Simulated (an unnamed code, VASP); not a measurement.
## Pd: VASP beside the unnamed code

File INCAR:

```
SYSTEM = Pd
ALGO = Normal
EDIFF = 1E-7
EDIFFG = -0.002
ENCUT = 600
IBRION = 2
ISIF = 3
ISMEAR = 0
LASPH = .True.
LCHARG = .False.
LREAL = .False.
LWAVE = .False.
NELM = 100
NSW = 100
PREC = Accurate
SIGMA = 0.1
```

Contents of KPOINTS:

```
k-points
0
Gamma
  18 18 18
  0 0 0
```

The input POSCAR:

```
Pd
1.0
    0.0000000000      1.9225837208      1.9225837208
    1.9225837208      0.0000000000      1.9225837208
    1.9225837208      1.9225837208      0.0000000000
Pd
1
Direct
    0.0000000000      0.0000000000      0.0000000000
```

Input for the unnamed code:

```yaml
crystal:
  lattice:
    - [0.0, 1.9225837208, 1.9225837208]
    - [1.9225837208, 0.0, 1.9225837208]
    - [1.9225837208, 1.9225837208, 0.0]
  atoms:
    - { symbol: Pd, position: [0.0, 0.0, 0.0] }
basis:
  ecutwfc: 420
kpoints:
  mp_grid: { grid: [18, 18, 18] }
hamiltonian:
  xc: lda
  pseudopotentials: { kind: paw, paw: { folder: soft_1 } }
scf:
  occupations: { method: gaussian, width: 0.1 }
output:
  forces: true
  stress: true
  eigenvalues: true
relax:
  adjacent_minimum: "off"
  f_tol: 0.002
  max_steps: 80
  cell: { stress_tol: 0.02 }
```

Alike in both runs: task relaxation of cell and atoms; functional LDA; k mesh 18 × 18 × 18; occupations gaussian, width 0.1 eV; no spin polarisation.

```csv
,VASP,unnamed code
version,VASP 6.6.1,unnamed code
potentials or method,"VASP PAW LDA potentials, release 64 (Pd), cutoff 600 eV","scalar-relativistic, plane waves, PAW"
valence electrons in the cell,10,18
```

VASP gave:

| Quantity | Value |
| --- | --- |
| gap on the k mesh at the Fermi level, each at its own relaxed structure (eV) | none |
| relaxed volume (Å³/atom) | 14.16 |
| relaxed cell length with the largest relative difference (Å) | 2.716 |

**Question.** What did the unnamed code give for the same quantities?

**Answer.** gap on the k mesh at the Fermi level, each at its own relaxed structure (eV): none; relaxed volume (Å³/atom): 14.14; relaxed cell length with the largest relative difference (Å): 2.714.

LDA's correlation is that of Perdew and Zunger in VASP and of Perdew and Wang (1992) in the unnamed code. A gap of «none» marks a metal or a gap that the smearing closes. VASP's potentials hold 10 valence electrons a cell and the unnamed code's 18, so a difference there can come from the potentials and not from the codes.

Time and hardware:

|  | VASP | unnamed code |
| --- | --- | --- |
| wall time | not given | 2.1 s |
| run on | 1 core | 4 threads |
| processor | AMD EPYC 7R43 (Zen 3) | Intel Xeon Platinum 8559C (Emerald Rapids) |
| launch command | `mpirun -np 1 vasp_std > vasp.out` | `dft run input.yaml --threads 4 --pin off --max-ram 10240MiB --backend cpu --events-out ev --progress --plain --runs-dir out` |

Each time is that of a single run on a host shared with other jobs, which can slow it. The unnamed code's time covers its whole relaxation, of 4 steps. The unnamed code was a development build.
